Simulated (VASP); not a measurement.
Set up this calculation in VASP 6.6.1, as the native input.

| Item | Value |
| --- | --- |
| Task | electric field gradients |
| Functional | PBE |
| Potentials or basis | VASP PAW PBE potentials, release 64 (As_d, C, N) |
| Cutoff | 520 eV |
| k mesh | 5 × 5 × 3 |
| Occupations | fermi-dirac, width 0.02 eV |
| Spin | no spin polarisation |
| Dipole correction | no |
| Further INCAR settings | ALGO = Normal; EDIFF = 1e-08; NBANDS = 55 |

The structure of AsC3N3 lies in POSCAR:

```
AsC3N3
1.0
    4.5950000000     -3.4500000000      0.0000000000
    4.5950000000      3.4500000000      0.0000000000
   -1.7325700000      0.0000000000      8.7501200000
As C N
2 6 6
Direct
    0.2951293755      0.2949045224      0.2621687797
    0.7050954776      0.7048706245      0.7378312203
    0.0059121565      0.4318030148      0.3724010734
    0.5681969852      0.9940878435      0.6275989266
    0.2375465944      0.9682105663      0.2490241906
    0.0317894337      0.7624534056      0.7509758094
    0.0866035516      0.3506592043      0.0671012870
    0.6493407957      0.9133964484      0.9328987130
    0.9758287210      0.4006596597      0.9508328635
    0.5993403403      0.0241712790      0.0491671365
    0.2242096248      0.7703131485      0.2486315767
    0.2296868515      0.7757903752      0.7513684233
    0.8496611630      0.5223410708      0.4479787309
    0.4776589292      0.1503388370      0.5520212691
```

One way to write it, as run:

INCAR

```
PREC = Accurate
ENCUT = 520
EDIFF = 1E-8
ISMEAR = -1
SIGMA = 0.02
LREAL = False
LASPH = True
NELM = 120
ALGO = Normal
ISIF = 2
LWAVE = False
LCHARG = False
GGA = PE
LEFG = True
NBANDS = 55
GGA_COMPAT = False
```

KPOINTS

```
regular mesh
0
Gamma
  5 5 3
```

Potentials or basis: VASP PAW PBE potentials, release 64 (As_d, C, N).

Command:

```console
$ cat potpaw_PBE.64/As_d/POTCAR potpaw_PBE.64/C/POTCAR potpaw_PBE.64/N/POTCAR > POTCAR
$ mpirun -np 1 vasp_std > vasp.out
```

Results of the run:

* Pressure: 1.0 GPa
* Largest force: 0.484 eV/Å
* Band gap on the k mesh: 4.66 eV (least direct gap 4.67 eV)
* Largest electric field gradient by atom: As -206.0; C -46.8, -47.6, -46.5 (each value once); N -88.1, -86.1, -89.5 (each value once) V/Å²

Caveat: without QUAD_EFG the Cq values of the log hold for a quadrupole moment of 1 mb, not for the nuclei.

Run time: 8.4 min on 1 thread of Intel(R) Xeon(R) Platinum 8559C (Emerald Rapids) (shared host), peak memory 0.55 GiB.
